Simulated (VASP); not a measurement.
# Pd (Fm-3m) in VASP: single point with PBE

Aim: the single point of Pd with PBE.

All numbers are computed with VASP 6.6.1; they aren't measurements. Logs are shortened: lines on timing, memory, paths and dates and some standing lists are left out, and cuts for length are marked.

## 1. The cell of the first run

It takes space group Fm-3m (No. 225, cubic). Conventional cell: a = 3.942 Å, b = 3.942 Å, c = 3.942 Å, α = 90.00°, β = 90.00°, γ = 90.00°. Pd (site symmetry m-3m) has 12 Pd at 2.79 Å within 3.7 Å.

## 2. Single point, PBE

Input file INCAR:

```
PREC = Accurate
ENCUT = 500
EDIFF = 1E-6
ISMEAR = 0
SIGMA = 0.1
LREAL = False
LASPH = True
NELM = 120
ALGO = Normal
ISIF = 2
LWAVE = False
LCHARG = False
GGA = PE
NBANDS = 11
GGA_COMPAT = False
```

Input file KPOINTS:

```
Automatic mesh
0
Gamma
  18 18 18
```

Input file POSCAR:

```
Pd
1.0
    0.0000000000      1.9710069629      1.9710069629
    1.9710069629      0.0000000000      1.9710069629
    1.9710069629      1.9710069629      0.0000000000
Pd
1
Direct
    0.0000000000      0.0000000000      0.0000000000
```

Potentials or basis: VASP PAW PBE potentials, release 64 (Pd).

Run with:

```sh
$ cat potpaw_PBE.64/Pd/POTCAR > POTCAR
$ mpirun -np 1 vasp_std > vasp.out
```

OUTCAR:

```text
PREC = Accurate
   ENCUT = 500
   EDIFF = 1E-6
   ISMEAR = 0
   LREAL = False
   LASPH = True
   NELM = 120
   ISIF = 2
   GGA = PE

 ion  position               nearest neighbor table
   1  0.000  0.000  0.000-

  LATTYP: Found a face centered cubic cell.
 ALAT       =     3.9420139258

  Lattice vectors:

 A1 = (   0.0000000000,   1.9710069629,   1.9710069629)
 A2 = (   1.9710069629,   0.0000000000,   1.9710069629)
 A3 = (   1.9710069629,   1.9710069629,   0.0000000000)

Analysis of symmetry for initial positions (statically):
=====================================================================
 Subroutine PRICEL returns:
 Original cell was already a primitive cell.

 Routine SETGRP: Setting up the symmetry group for a
 face centered cubic supercell.

 Subroutine GETGRP returns: Found 48 space group operations
 (whereof 48 operations were pure point group operations)
 out of a pool of 48 trial point group operations.

The static configuration has the point symmetry O_h .

Analysis of symmetry for dynamics (positions and initial velocities):
=====================================================================
 Subroutine PRICEL returns:
 Original cell was already a primitive cell.

 Routine SETGRP: Setting up the symmetry group for a
 face centered cubic supercell.

 Subroutine GETGRP returns: Found 48 space group operations
 (whereof 48 operations were pure point group operations)
 out of a pool of 48 trial point group operations.

The dynamic configuration has the point symmetry O_h .

 Subroutine INISYM returns: Found 48 space group operations
 (whereof 48 operations are pure point group operations),
 and found     1 'primitive' translations

----------------------------------------------------------------------------------------

                                     Primitive cell

  volume of cell :      15.3142

  direct lattice vectors                    reciprocal lattice vectors
     0.000000000  1.971006963  1.971006963    -0.253677440  0.253677440  0.253677440
     1.971006963  0.000000000  1.971006963     0.253677440 -0.253677440  0.253677440
     1.971006963  1.971006963  0.000000000     0.253677440  0.253677440 -0.253677440

  length of vectors
     2.787424778  2.787424778  2.787424778     0.439382214  0.439382214  0.439382214

  position of ions in fractional coordinates (direct lattice)
     0.000000000  0.000000000  0.000000000

  ion indices of the primitive-cell ions
   primitive index   ion index
                 1           1

----------------------------------------------------------------------------------------

 KPOINTS: Automatic mesh

Automatic generation of k-mesh.
 Grid dimensions read from file:
 generate k-points for:   18   18   18

 Generating k-lattice:

  Cartesian coordinates                     Fractional coordinates (reciprocal lattice)
    -0.014093191  0.014093191  0.014093191     0.055555556  0.000000000  0.000000000
     0.014093191 -0.014093191  0.014093191     0.000000000  0.055555556  0.000000000
     0.014093191  0.014093191 -0.014093191     0.000000000  0.000000000  0.055555556

  Length of vectors
     0.024410123  0.024410123  0.024410123

  Shift w.r.t. Gamma in fractional coordinates (k-lattice)
     0.000000000  0.000000000  0.000000000

 Subroutine IBZKPT returns following result:
 ===========================================

 Found    195 irreducible k-points:

 Following reciprocal coordinates:
            Coordinates               Weight
  0.000000  0.000000  0.000000      1.000000
  0.055556  0.000000  0.000000      8.000000
  0.111111  0.000000  0.000000      8.000000
  0.166667  0.000000  0.000000      8.000000
  0.222222  0.000000  0.000000      8.000000
  0.277778  0.000000  0.000000      8.000000
[... 16 lines left out ...]
 -0.277778  0.055556  0.000000     24.000000
 -0.222222  0.055556  0.000000     24.000000
 [... further k-points ...]
   k-points           NKPTS =    195   k-points in BZ     NKDIM =    195   number of bands    NBANDS=     11
   number of dos      NEDOS =    301   number of ions     NIONS =      1
   total plane-waves  NPLWV =   8000
   dimension x,y,z NGX =    20 NGY =   20 NGZ =   20
   dimension x,y,z NGXF=    40 NGYF=   40 NGZF=   40
   ions per type =               1
   NGX,Y,Z   is equivalent  to a cutoff of  11.93, 11.93, 11.93 a.u.
   NGXF,Y,Z  is equivalent  to a cutoff of  23.86, 23.86, 23.86 a.u.
 SYSTEM =  unknown system
   PREC   = accura    normal or accurate (medium, high low for compatibility)
   ISTART =      0    job   : 0-new  1-cont  2-samecut
   ICHARG =      2    charge: 1-file 2-atom 10-const
   ISPIN  =      1    spin polarized calculation?
   LNONCOLLINEAR =      F non collinear calculations
   LSORBIT =      F    spin-orbit coupling
   LASPH  =      T    aspherical Exc in radial PAW
   ENCUT  =  500.0 eV  36.75 Ry    6.06 a.u.   5.08  5.08  5.08*2*pi/ulx,y,z
   NELM   =    120;   NELMIN=  2; NELMDL= -5     # of ELM steps
   EDIFF  = 0.1E-05   stopping-criterion for ELM
   LREAL  =      F    real-space projection
   EDIFFG = 0.1E-04   stopping-criterion for IOM
   NSW    =      0    number of steps for IOM
   IBRION =     -1    ionic relax: 0-MD 1-quasi-New 2-CG
   NFREE  =      0    steps in history (QN), initial steepest desc. (CG)
   ISIF   =      2    stress and relaxation
   ISYM   =      2    0-nonsym 1-usesym 2-fastsym
   POTIM  = 0.5000    time-step for ionic-motion
   TEBEG  =    0.0;   TEEND  =   0.0 temperature during run
   PSTRESS=    0.0 pullay stress
   NELECT =      10.0000    total number of electrons
   NUPDOWN=      -1.0000    fix difference up-down
   EMIN   =  10.00;   EMAX   =-10.00  energy-range for DOS
   EFERMI =   0.00;   METHOD = LEGACY
   ISMEAR =     0;   SIGMA  =   0.10  broadening in eV -4-tet -1-fermi 0-gaus
   EFERMI_NEDOS =   21; number of points for ismear=-14 and -15
   IALGO  =     38    algorithm
   IMIX   =      4    mixing-type and parameters
     AMIX     =   0.40;   BMIX     =  1.00
     AMIX_MAG =   1.60;   BMIX_MAG =  1.00
  volume/ion in A,a.u.               =      15.31       103.35
  Fermi-wavevector in a.u.,A,eV,Ry     =   1.420289  2.683957 27.445950  2.017220
  Thomas-Fermi vector in A             =   2.541220
   LORBIT       =      0    0 simple, 1 ext, 2 COOP (PROOUT), +10 PAW based schemes
   GGA     = PE    functional components
   LHFCALC =     F    Hartree Fock is set to
   AEXX    =    0.0000 exact exchange contribution
   IVDW    =     0    specifies the selected vdW correction
   LEPSILON=     F    determine dielectric tensor
   LRPA    =     F    only Hartree local field effects (RPA)
 non-spin polarized calculation
 Gauss-broadening in eV      SIGMA  =   0.10
  energy-cutoff  :      500.00
  volume of cell :       15.31
 maximum number of plane-waves:       397
   NGX = 11   NGY = 11   NGZ = 11

 number of electron      10.0000000 magnetization

 number of electron       9.9999995 magnetization

 Free energy of the ion-electron system (eV)
  ---------------------------------------------------
  ext. energy  EPLUGINS =         0.00000000
  ---------------------------------------------------
  free energy    TOTEN  =        -5.22591681 eV

  energy without entropy =       -5.21368868  energy(sigma->0) =       -5.21980274

 E-fermi :   9.1563     XC(G=0): -12.9519

 val. band max:        9.1549244597   @ k =  -0.4444   0.3889   0.1111
 cond. band min:       9.1622928318   @ k =  -0.3889   0.3889   0.0556
 fundamental gap:      0.0073683721
 Fermi energy:         9.1562945118

 k-point     1 :       0.0000    0.0000    0.0000
  band No.  band energies     occupation
      1       2.3095      2.00000
      2       6.4881      2.00000
      3       6.4881      2.00000
      4       6.4881      2.00000
      5       8.0026      2.00000
      6       8.0026      2.00000
      7      26.3296      0.00000
      8      30.8939      0.00000
      9      30.8939      0.00000
     10      30.8939      0.00000
     11      35.4821      0.00000

 k-point     2 :       0.0556    0.0000    0.0000
  band No.  band energies     occupation
      1       2.4183      2.00000
      2       6.4506      2.00000
      3       6.5252      2.00000
      4       6.5252      2.00000
      5       7.9850      2.00000
      6       7.9850      2.00000
      7      26.4371      0.00000
      8      30.1329      0.00000
      9      31.0113      0.00000
     10      31.0113      0.00000
     11      35.5922      0.00000

 k-point     3 :       0.1111    0.0000    0.0000
  band No.  band energies     occupation
      1       2.7332      2.00000
      2       6.3571      2.00000
      3       6.6221      2.00000
      4       6.6221      2.00000
      5       7.9484      2.00000
      6       7.9484      2.00000
      7      26.6541      0.00000
      8      28.6109      0.00000
      9      31.3418      0.00000
     10      31.3418      0.00000
     11      36.0608      0.00000

 k-point     4 :       0.1667    0.0000    0.0000
  band No.  band energies     occupation
      1       3.2102      2.00000
      2       6.2700      2.00000
      3       6.7306      2.00000
      4       6.7306      2.00000
      5       7.9441      2.00000
      6       7.9441      2.00000
      7      26.1579      0.00000
      8      27.5646      0.00000
      9      31.8111      0.00000
     10      31.8111      0.00000
     11      35.0003      0.00000

 k-point     5 :       0.2222    0.0000    0.0000
  band No.  band energies     occupation
      1       3.7383      2.00000
      2       6.3204      2.00000
      3       6.7776      2.00000
      4       6.7776      2.00000
      5       8.0457      2.00000
      6       8.0457      2.00000
      7      24.3775      0.00000
      8      27.4305      0.00000
      9      32.2363      0.00000
     10      32.2363      0.00000
     11      34.5202      0.00000
[... 211 lines left out ...]
 k-point    21 :      -0.3889    0.0556    0.0000
  band No.  band energies     occupation
      1       4.2777      2.00000
      2       6.4728      2.00000
      3       6.5601      2.00000
      4       8.2983      2.00000
      5       8.8118      2.00000
      6       9.8635      0.00000
      7      17.8560      0.00000
      8      26.0009      0.00000
      9      29.4050      0.00000
     10      30.7587      0.00000
     11      35.5345      0.00000

 k-point    22 :      -0.3333    0.0556    0.0000
  band No.  band energies     occupation
      1       4.3202      2.00000
      2       6.5706      2.00000
      3       6.6483      2.00000
      4       7.5876      2.00000
      5       8.4989      2.00000
      6       9.1998      0.53801
      7      19.7013      0.00000
      8      26.3962      0.00000
      9      29.8465      0.00000
     10      31.8936      0.00000
     11      34.8658      0.00000

 k-point    23 :      -0.2778    0.0556    0.0000
  band No.  band energies     occupation
      1       4.2690      2.00000
      2       6.6294      2.00000
      3       6.7537      2.00000
      4       6.8491      2.00000
      5       8.1653      2.00000
      6       8.7367      2.00000
      7      21.7286      0.00000
      8      26.8737      0.00000
      9      30.4475      0.00000
     10      33.2827      0.00000
     11      33.9538      0.00000

 k-point    24 :      -0.2222    0.0556    0.0000
  band No.  band energies     occupation
      1       3.9811      2.00000
      2       6.2831      2.00000
      3       6.7965      2.00000
      4       6.8277      2.00000
      5       7.8944      2.00000
      6       8.3882      2.00000
      7      23.7781      0.00000
      8      27.2672      0.00000
      9      30.9206      0.00000
     10      33.3884      0.00000
     11      33.6978      0.00000

 [... further k-points ...]

------------------------ aborting loop because EDIFF is reached ----------------------------------------

  FORCE on cell =-STRESS in cart. coord.  units (eV):
  Direction    XX          YY          ZZ          XY          YZ          ZX
  --------------------------------------------------------------------------------------
  -------------------------------------------------------------------------------------
  Total       -0.0210176     -0.0210176     -0.0210176     -0.0000000      0.0000000     -0.0000000
  in kB       -2.1988714     -2.1988714     -2.1988714     -0.0000000      0.0000000     -0.0000000
  external PRESSURE =      -2.1988714 kB  Pullay stress =       0.0000000 kB

 VOLUME and BASIS-vectors are now :
 -----------------------------------------------------------------------------
  energy-cutoff  :      500.00
  volume of cell :       15.31
      direct lattice vectors                 reciprocal lattice vectors
     0.000000000  1.971006963  1.971006963    -0.253677440  0.253677440  0.253677440
     1.971006963  0.000000000  1.971006963     0.253677440 -0.253677440  0.253677440
     1.971006963  1.971006963  0.000000000     0.253677440  0.253677440 -0.253677440

 POSITION                                       TOTAL-FORCE (eV/Angst)
 -----------------------------------------------------------------------------------
      0.00000      0.00000      0.00000         0.000000      0.000000      0.000000
 -----------------------------------------------------------------------------------
    total drift:                                0.000000      0.000000      0.000000

  FREE ENERGIE OF THE ION-ELECTRON SYSTEM (eV)
  ---------------------------------------------------
  free  energy   TOTEN  =        -5.2259168103 eV

  energy  without entropy=       -5.2136886797  energy(sigma->0) =       -5.21980274
```

It used 24 s of CPU time on 1 thread of Intel Xeon 8481C (shared host).

What came out:

```yaml
Free_energy: -5.2259 eV
Pressure: -0.2 GPa
Band_gap_on_the_k_mesh: zero (bands 5 and 6 overlap by 1.48 eV)
```
